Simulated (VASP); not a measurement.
# Ta5C (F-43m) in VASP: a series of runs

Ta5C is run at these levels: PBE; tasks: single point, relaxation of cell and atoms.

All numbers are computed with VASP 6.6.1; they aren't measurements. Logs are shortened: lines on timing, memory, paths and dates and some standing lists are left out, and cuts for length are marked.

## Step 1: The cell of the first run

The structure is cubic, space group F-43m (No. 216). Conventional cell: a = 7.616 Å, b = 7.616 Å, c = 7.616 Å, α = 90.00°, β = 90.00°, γ = 90.00°. Within 4.1 Å of Ta (site symmetry -43m) lie 12 Ta at 3.15 Å and 4 C at 3.30 Å. Ta (site symmetry 3m) has 9 Ta at 2.66 to 3.15 Å and 3 C at 3.16 Å within 3.5 Å. Within 4.2 Å of C (site symmetry -43m) lie 16 Ta at 3.16 to 3.30 Å.

The cell was generated, and may not be a known phase.

## Step 2: Single point, PBE

INCAR reads:

```
SYSTEM = Ta5C
ALGO = Normal
EDIFF = 1E-7
ENCUT = 520
GGA = PE
ISIF = 2
ISMEAR = 0
LASPH = .TRUE.
LCHARG = .FALSE.
LREAL = .FALSE.
LWAVE = .FALSE.
NBANDS = 38
NELM = 100
PREC = Accurate
SIGMA = 0.1
```

KPOINTS reads:

```
k-points
0
G
  8 8 8
  0 0 0
```

POSCAR reads:

```
Ta5C
1.0
    0.0000000000      3.8081803833      3.8081803833
    3.8081803833      0.0000000000      3.8081803833
    3.8081803833      3.8081803833      0.0000000000
Ta C
5 1
Direct
    0.7500000000      0.7500000000      0.7500000000
    0.3766734225      0.3766734225      0.8699797325
    0.3766734225      0.8699797325      0.3766734225
    0.3766734225      0.3766734225      0.3766734225
    0.8699797325      0.3766734225      0.3766734225
    0.0000000000      0.0000000000      0.0000000000
```

Potentials or basis: VASP PAW PBE potentials, release 64 (Ta_pv, C).

The run is started by

```bash
> cat potpaw_PBE.64/Ta_pv/POTCAR potpaw_PBE.64/C/POTCAR > POTCAR
> mpirun -np 1 vasp_std > vasp.out
```

OUTCAR:

```text
SYSTEM = Ta5C
   EDIFF = 1E-7
   ENCUT = 520
   GGA = PE
   ISIF = 2
   ISMEAR = 0
   LASPH = .TRUE.
   LREAL = .FALSE.
   NELM = 100
   PREC = Accurate

 ion  position               nearest neighbor table
   1  0.750  0.750  0.750-   2 3.15   3 3.15   2 3.15   5 3.15   3 3.15   5 3.15   4 3.15   4 3.15
                             4 3.15   2 3.15   3 3.15   5 3.15
   2  0.377  0.377  0.870-   3 2.66   4 2.66   5 2.66   4 2.73   3 2.73   5 2.73   1 3.15   1 3.15
                             1 3.15
   3  0.377  0.870  0.377-   2 2.66   4 2.66   5 2.66   2 2.73   4 2.73   5 2.73   1 3.15   1 3.15
                             1 3.15
   4  0.377  0.377  0.377-   2 2.66   3 2.66   5 2.66   2 2.73   3 2.73   5 2.73   1 3.15   1 3.15
                             1 3.15
   5  0.870  0.377  0.377-   2 2.66   3 2.66   4 2.66   4 2.73   2 2.73   3 2.73   1 3.15   1 3.15
                             1 3.15
   6  0.000  0.000  0.000-

  LATTYP: Found a face centered cubic cell.
 ALAT       =     7.6163607666

  Lattice vectors:

 A1 = (   0.0000000000,   3.8081803833,   3.8081803833)
 A2 = (   3.8081803833,   0.0000000000,   3.8081803833)
 A3 = (   3.8081803833,   3.8081803833,   0.0000000000)

Analysis of symmetry for initial positions (statically):
=====================================================================
 Subroutine PRICEL returns:
 Original cell was already a primitive cell.

 Routine SETGRP: Setting up the symmetry group for a
 face centered cubic supercell.

 Subroutine GETGRP returns: Found 24 space group operations
 (whereof 24 operations were pure point group operations)
 out of a pool of 48 trial point group operations.

The static configuration has the point symmetry T_d .

Analysis of symmetry for dynamics (positions and initial velocities):
=====================================================================
 Subroutine PRICEL returns:
 Original cell was already a primitive cell.

 Routine SETGRP: Setting up the symmetry group for a
 face centered cubic supercell.

 Subroutine GETGRP returns: Found 24 space group operations
 (whereof 24 operations were pure point group operations)
 out of a pool of 48 trial point group operations.

The dynamic configuration has the point symmetry T_d .

 Subroutine INISYM returns: Found 24 space group operations
 (whereof 24 operations are pure point group operations),
 and found     1 'primitive' translations

----------------------------------------------------------------------------------------

                                     Primitive cell

  volume of cell :     110.4543

  direct lattice vectors                    reciprocal lattice vectors
     0.000000000  3.808180383  3.808180383    -0.131296302  0.131296302  0.131296302
     3.808180383  0.000000000  3.808180383     0.131296302 -0.131296302  0.131296302
     3.808180383  3.808180383  0.000000000     0.131296302  0.131296302 -0.131296302

  length of vectors
     5.385580346  5.385580346  5.385580346     0.227411865  0.227411865  0.227411865

  position of ions in fractional coordinates (direct lattice)
     0.750000000  0.750000000  0.750000000
     0.376673422  0.376673422  0.869979732
     0.376673422  0.869979732  0.376673422
     0.376673422  0.376673422  0.376673422
     0.869979732  0.376673422  0.376673422
     0.000000000  0.000000000  0.000000000

  ion indices of the primitive-cell ions
   primitive index   ion index
                 1           1
                 2           2
                 3           3
                 4           4
                 5           5
                 6           6

----------------------------------------------------------------------------------------

 KPOINTS: k-points

Automatic generation of k-mesh.
 Grid dimensions read from file:
 generate k-points for:    8    8    8

 Generating k-lattice:

  Cartesian coordinates                     Fractional coordinates (reciprocal lattice)
    -0.016412038  0.016412038  0.016412038     0.125000000  0.000000000  0.000000000
     0.016412038 -0.016412038  0.016412038     0.000000000  0.125000000  0.000000000
     0.016412038  0.016412038 -0.016412038     0.000000000  0.000000000  0.125000000

  Length of vectors
     0.028426483  0.028426483  0.028426483

  Shift w.r.t. Gamma in fractional coordinates (k-lattice)
     0.000000000  0.000000000  0.000000000

 Subroutine IBZKPT returns following result:
 ===========================================

 Found     29 irreducible k-points:

 Following reciprocal coordinates:
            Coordinates               Weight
  0.000000  0.000000  0.000000      1.000000
  0.125000  0.000000  0.000000      8.000000
  0.250000  0.000000  0.000000      8.000000
  0.375000  0.000000  0.000000      8.000000
  0.500000  0.000000  0.000000      4.000000
  0.125000  0.125000  0.000000      6.000000
[... 16 lines left out ...]
  0.500000  0.250000  0.125000     48.000000
 -0.375000  0.250000  0.125000     24.000000
[... 33 lines left out ...]
   EFERMI =   0.00;   METHOD = LEGACY
   ISMEAR =     0;   SIGMA  =   0.10  broadening in eV -4-tet -1-fermi 0-gaus
   EFERMI_NEDOS =   21; number of points for ismear=-14 and -15
   IALGO  =     38    algorithm
   IMIX   =      4    mixing-type and parameters
     AMIX     =   0.40;   BMIX     =  1.00
     AMIX_MAG =   1.60;   BMIX_MAG =  1.00
  volume/ion in A,a.u.               =      18.41       124.23
  Fermi-wavevector in a.u.,A,eV,Ry     =   1.328306  2.510134 24.006060  1.764396
  Thomas-Fermi vector in A             =   2.457553
   LORBIT       =      0    0 simple, 1 ext, 2 COOP (PROOUT), +10 PAW based schemes
   GGA     = PE    functional components
   LHFCALC =     F    Hartree Fock is set to
   AEXX    =    0.0000 exact exchange contribution
   IVDW    =     0    specifies the selected vdW correction
   LEPSILON=     F    determine dielectric tensor
   LRPA    =     F    only Hartree local field effects (RPA)
 non-spin polarized calculation
 Gauss-broadening in eV      SIGMA  =   0.10
  energy-cutoff  :      520.00
  volume of cell :      110.45
 maximum number of plane-waves:      2996
   NGX = 21   NGY = 21   NGZ = 21

 number of electron      59.0000003 magnetization

 Free energy of the ion-electron system (eV)
  ---------------------------------------------------
  ext. energy  EPLUGINS =         0.00000000
  ---------------------------------------------------
  free energy    TOTEN  =       -59.69822056 eV

  energy without entropy =      -59.66889904  energy(sigma->0) =      -59.68355980

 E-fermi :   4.7365     XC(G=0): -11.8479

 val. band max:        4.7340186802   @ k =  -0.3750   0.5000   0.1250
 cond. band min:       4.7496066429   @ k =   0.3750   0.2500   0.0000
 fundamental gap:      0.0155879627
 Fermi energy:         4.7364654123

 k-point     1 :       0.0000    0.0000    0.0000
  band No.  band energies     occupation
      1     -30.6010      2.00000
      2     -29.9184      2.00000
      3     -29.9184      2.00000
      4     -29.9184      2.00000
      5     -29.6063      2.00000
      6     -29.6063      2.00000
[... 30 lines left out ...]
     37       8.5477      0.00000
     38       8.8295      0.00000

 k-point     2 :       0.1250    0.0000    0.0000
  band No.  band energies     occupation
      1     -30.5546      2.00000
      2     -29.9110      2.00000
      3     -29.9110      2.00000
      4     -29.9049      2.00000
      5     -29.6063      2.00000
      6     -29.5979      2.00000
[... 30 lines left out ...]
     37       8.3796      0.00000
     38       8.5012      0.00000

 k-point     3 :       0.2500    0.0000    0.0000
  band No.  band energies     occupation
      1     -30.4361      2.00000
      2     -29.8977      2.00000
      3     -29.8977      2.00000
      4     -29.8655      2.00000
      5     -29.5937      2.00000
      6     -29.5710      2.00000
[... 30 lines left out ...]
     37       8.0596      0.00000
[... 781 lines left out ...]
 k-point    23 :       0.5000    0.2500    0.1250
  band No.  band energies     occupation
      1     -30.1914      2.00000
      2     -29.8774      2.00000
      3     -29.8725      2.00000
      4     -29.8211      2.00000
      5     -29.6241      2.00000
      6     -29.4836      2.00000
[... 30 lines left out ...]
     37       7.4853      0.00000
     38       7.9040      0.00000

 k-point    24 :      -0.3750    0.2500    0.1250
  band No.  band energies     occupation
      1     -30.1314      2.00000
      2     -29.8769      2.00000
      3     -29.8702      2.00000
      4     -29.8059      2.00000
      5     -29.5642      2.00000
      6     -29.4544      2.00000
[... 30 lines left out ...]
     37       7.4588      0.00000
     38       7.8379      0.00000

 [... further k-points ...]

------------------------ aborting loop because EDIFF is reached ----------------------------------------

  FORCE on cell =-STRESS in cart. coord.  units (eV):
  Direction    XX          YY          ZZ          XY          YZ          ZX
  --------------------------------------------------------------------------------------
  -------------------------------------------------------------------------------------
  Total        0.1020838      0.1020838      0.1020838      0.0000000      0.0000000      0.0000000
  in kB        1.4807609      1.4807609      1.4807609      0.0000000      0.0000000      0.0000000
  external PRESSURE =       1.4807609 kB  Pullay stress =       0.0000000 kB

 VOLUME and BASIS-vectors are now :
 -----------------------------------------------------------------------------
  energy-cutoff  :      520.00
  volume of cell :      110.45
      direct lattice vectors                 reciprocal lattice vectors
     0.000000000  3.808180383  3.808180383    -0.131296302  0.131296302  0.131296302
     3.808180383  0.000000000  3.808180383     0.131296302 -0.131296302  0.131296302
     3.808180383  3.808180383  0.000000000     0.131296302  0.131296302 -0.131296302

 POSITION                                       TOTAL-FORCE (eV/Angst)
 -----------------------------------------------------------------------------------
      5.71227      5.71227      5.71227        -0.000000     -0.000000      0.000000
      4.74748      4.74748      2.86888         0.005357      0.005357     -0.005357
      4.74748      2.86888      4.74748         0.005357     -0.005357      0.005357
      2.86888      2.86888      2.86888        -0.005357     -0.005357     -0.005357
      2.86888      4.74748      4.74748        -0.005357      0.005357      0.005357
      0.00000      0.00000      0.00000        -0.000000     -0.000000     -0.000000
 -----------------------------------------------------------------------------------
    total drift:                                0.000000      0.000000      0.000000

  FREE ENERGIE OF THE ION-ELECTRON SYSTEM (eV)
  ---------------------------------------------------
  free  energy   TOTEN  =       -59.6982205638 eV

  energy  without entropy=      -59.6688990430  energy(sigma->0) =      -59.68355980
```

Wall time 83 s (1 thread of Intel Xeon 6975P-C (Granite Rapids), shared host); peak memory 0.29 GiB.

What came out:

* Free energy: -59.6982 eV
* Pressure: 0.1 GPa
* Largest force: 0.009 eV/Å
* Band gap on the k mesh: zero (an odd number of electrons rules out a gap without spin polarisation)

Forces on the atoms (eV/Å):
```
Ta   0.000  0.000  0.000
Ta   0.005  0.005 -0.005
Ta   0.005 -0.005  0.005
Ta  -0.005 -0.005 -0.005
Ta  -0.005  0.005  0.005
C    0.000  0.000  0.000
```

Caveat: spin-orbit coupling is left out, which moves the levels of the heavy elements.

## Step 3: Relaxation of cell and atoms, PBE

This run uses another cell than the first one, of 16.82 Å³/atom.

INCAR reads:

```
  PREC = Accurate
  ENCUT = 600
  EDIFF = 1E-6
  ISMEAR = 0
  SIGMA = 0.1
  LREAL = F
  LASPH = T
  NELM = 100
  ALGO = Normal
  ISIF = 3
  LWAVE = F
  LCHARG = F
  GGA = PE
  IBRION = 2
  NSW = 90
  EDIFFG = -0.04
```

KPOINTS reads:

```
regular mesh
0
Gamma
  4 4 4
```

POSCAR reads:

```
Ta5C
1.0
    0.0000000000      3.6953342500      3.6953342500
    3.6953342500      0.0000000000      3.6953342500
    3.6953342500      3.6953342500      0.0000000000
Ta C
5 1
Direct
    0.2500000000      0.2500000000      0.2500000000
    0.1261565700      0.6246144800      0.6246144800
    0.6246144800      0.6246144800      0.6246144800
    0.6246144800      0.6246144800      0.1261565700
    0.6246144800      0.1261565700      0.6246144800
    0.0000000000      0.0000000000      0.0000000000
```

Potentials or basis: VASP PAW PBE potentials, release 64 (Ta_pv, C).

The run is started by

```bash
> cat potpaw_PBE.64/Ta_pv/POTCAR potpaw_PBE.64/C/POTCAR > POTCAR
> mpirun -np 1 vasp_std > vasp.out
```

It took 2 min on 1 thread of Intel Xeon 6975P-C (Granite Rapids), shared host; peak memory 0.28 GiB.

The run converged. Its results:

- Free energy: -59.6383 eV
- Relaxed volume: 18.51 Å³/atom
- Relaxed cell: a = 5.395 Å, b = 5.395 Å, c = 5.395 Å, α = 60.00°, β = 60.00°, γ = 60.00°
- Space group after relaxing (to 0.1 Å): F-43m (No. 216)
- Energy gained by relaxing: 87.6 meV/atom
- Ionic steps: 7
- Pressure after relaxing: 0.2 GPa
- Largest force after relaxing: 0.009 eV/Å
- Band gap on the k mesh: zero (an odd number of electrons rules out a gap without spin polarisation)

Forces in eV/Å, atoms in the order of the input:
```
Ta   0.000  0.000  0.000
Ta  -0.005  0.005  0.005
Ta  -0.005 -0.005 -0.005
Ta   0.005  0.005 -0.005
Ta   0.005 -0.005  0.005
C    0.000  0.000  0.000
```

The path:
| step | energy change (eV) | largest force (eV/Å) | pressure (GPa) | volume (Å³) |
| --- | --- | --- | --- | --- |
| 1 | 0.0000 | 0.7311 | 16.90 | 100.92 |
| 2 | 0.5221 | 0.2767 | -16.45 | 129.13 |
| 3 | -0.5246 | 0.0863 | -0.65 | 111.69 |
| 4 | -0.5254 | 0.1013 | -0.14 | 111.30 |
| 5 | -0.5253 | 0.1094 | 0.14 | 111.08 |
| 6 | -0.5252 | 0.1017 | 0.35 | 110.98 |
| 7 | -0.5257 | 0.0092 | 0.24 | 111.03 |

Final structure:
```yaml
crystal:
  lattice:
    - [0.00000, 3.81484, 3.81484]
    - [3.81484, 0.00000, 3.81484]
    - [3.81484, 3.81484, 0.00000]
  atoms:
    - { symbol: Ta, position: [0.25000, 0.25000, 0.25000] }
    - { symbol: Ta, position: [0.13014, 0.62329, 0.62329] }
    - { symbol: Ta, position: [0.62329, 0.62329, 0.62329] }
    - { symbol: Ta, position: [0.62329, 0.62329, 0.13014] }
    - { symbol: Ta, position: [0.62329, 0.13014, 0.62329] }
    - { symbol: C, position: [0.00000, 0.00000, 0.00000] }
```

Levels at points of the mesh, in eV from the Fermi level:
```
           k point  band 27  band 28  band 29  band 30  band 31  band 32
(0.00, 0.00, 0.00)    -0.28    -0.28    -0.28     0.19     0.19     2.18
(0.50, 0.00, 0.00)    -0.72    -0.72    -0.69    -0.06     0.18     0.18
(0.50, 0.50, 0.00)    -0.79    -0.54     0.04     0.04     0.62     0.62
```

Caveat: the k points lie up to 0.36 Å⁻¹ apart in the final cell, too coarse for converged energies and pressures of a metal; spin-orbit coupling is left out, which moves the levels of the heavy elements.

## Step 4: Relaxation of cell and atoms, PBE

This run uses another cell than the first one, of 18.50 Å³/atom.

INCAR reads:

```
SYSTEM = Ta5C
PREC = Accurate
ENCUT = 600
EDIFF = 1E-6
ISMEAR = 0
SIGMA = 0.1
LREAL = .FALSE.
LASPH = .TRUE.
NELM = 100
ALGO = Normal
ISIF = 3
LWAVE = .FALSE.
LCHARG = .FALSE.
GGA = PE
IBRION = 2
NSW = 100
EDIFFG = -0.01
```

KPOINTS reads:

```
Automatic mesh
0
G
  8 8 8
  0 0 0
```

POSCAR reads:

```
Ta5C
1.0
    0.0000000000      3.8143850395      3.8143850395
    3.8143850395      0.0000000000      3.8143850395
    3.8143850395      3.8143850395      0.0000000000
Ta C
5 1
Direct
    0.7500000000      0.7500000000      0.7500000000
    0.3767436768      0.3767436768      0.8697689695
    0.3767436768      0.8697689695      0.3767436768
    0.3767436768      0.3767436768      0.3767436768
    0.8697689695      0.3767436768      0.3767436768
    0.0000000000      0.0000000000      0.0000000000
```

The run is started by

```bash
> cat potpaw_PBE.64/Ta_pv/POTCAR potpaw_PBE.64/C/POTCAR > POTCAR
> mpirun -np 1 vasp_std > vasp.out
```

Wall time 6.8 min (1 thread of Intel Xeon 6975P-C (Granite Rapids), shared host); peak memory 0.41 GiB.

Results (log left out):

```
Free energy                           : -59.7000 eV
Relaxed volume                        : 18.43 Å³/atom
Relaxed cell                          : a = 5.388 Å, b = 5.388 Å, c = 5.388 Å, α = 60.00°, β = 60.00°, γ = 60.00°
Space group after relaxing (to 0.1 Å) : F-43m (No. 216)
Energy gained by relaxing             : 0.1 meV/atom
Ionic steps                           : 8
Pressure after relaxing               : 0.0 GPa
Band gap on the k mesh                : zero (an odd number of electrons rules out a gap without spin polarisation)
```

Step by step:
```tsv
step	energy change (eV)	largest force (eV/Å)	pressure (GPa)	volume (Å³)
1	0.0000	0.0382	-0.54	111.00
2	0.0006	0.0212	0.77	109.99
3	-0.0008	0.0132	0.02	110.56
4	-0.0008	0.0138	0.02	110.57
5	-0.0006	0.0260	-0.27	110.78
6	-0.0008	0.0142	0.00	110.58
7	-0.0008	0.0144	-0.03	110.59
8	-0.0008	0.0004	-0.03	110.59
```

Final structure:
```
Ta C
1.0
     0.00000    3.80969    3.80969
     3.80969    0.00000    3.80969
     3.80969    3.80969    0.00000
Ta C
5 1
Direct
  0.75000 0.75000 0.75000
  0.37667 0.37667 0.87000
  0.37667 0.87000 0.37667
  0.37667 0.37667 0.37667
  0.87000 0.37667 0.37667
  0.00000 0.00000 0.00000
```

Levels at points of the mesh, in eV from the Fermi level:
```
           k point  band 25  band 26  band 27  band 28  band 29  band 30  band 31  band 32  band 33  band 34
(0.00, 0.00, 0.00)    -1.70    -1.70    -0.25    -0.25    -0.25     0.22     0.22     2.21     2.21     2.21
(0.50, 0.00, 0.00)    -1.47    -1.26    -0.70    -0.70    -0.67    -0.06     0.19     0.19     1.13     2.26
(0.50, 0.50, 0.00)    -1.74    -1.04    -0.78    -0.53     0.05     0.05     0.64     0.64     0.74     0.86
```

Caveat: spin-orbit coupling is left out, which moves the levels of the heavy elements.

## Step 5: Summary

```tsv
task	cell	k mesh	cutoff (eV)	gap on the mesh (eV)	pressure (GPa)	relaxed volume (Å³/atom)	largest force (eV/Å)
single point	a = 5.386 Å, angles 60.0°, 6 atoms, atomic positions A	8 × 8 × 8	520	none	0.1	-	0.01
relaxation of cell and atoms	relaxed from a = 5.226 Å, angles 60.0°, 6 atoms, atomic positions B	4 × 4 × 4	600	none	0.2	18.51	0.01
relaxation of cell and atoms	relaxed from a = 5.394 Å, angles 60.0°, 6 atoms, atomic positions C	8 × 8 × 8	600	none	0.0	18.43	-
```

Alike in all rows: level PBE; potentials or basis VASP PAW PBE potentials, release 64 (Ta_pv, C); no spin polarisation; smearing gaussian 0.1 eV.

Caveats: some runs use coarse meshes; spin-orbit coupling is left out, which moves the levels of the heavy elements.

Total energies depend on the potentials used, so only differences within one code and one set of settings carry meaning.

The gap in the log of VASP goes by the Fermi energy; the results here count the filled bands.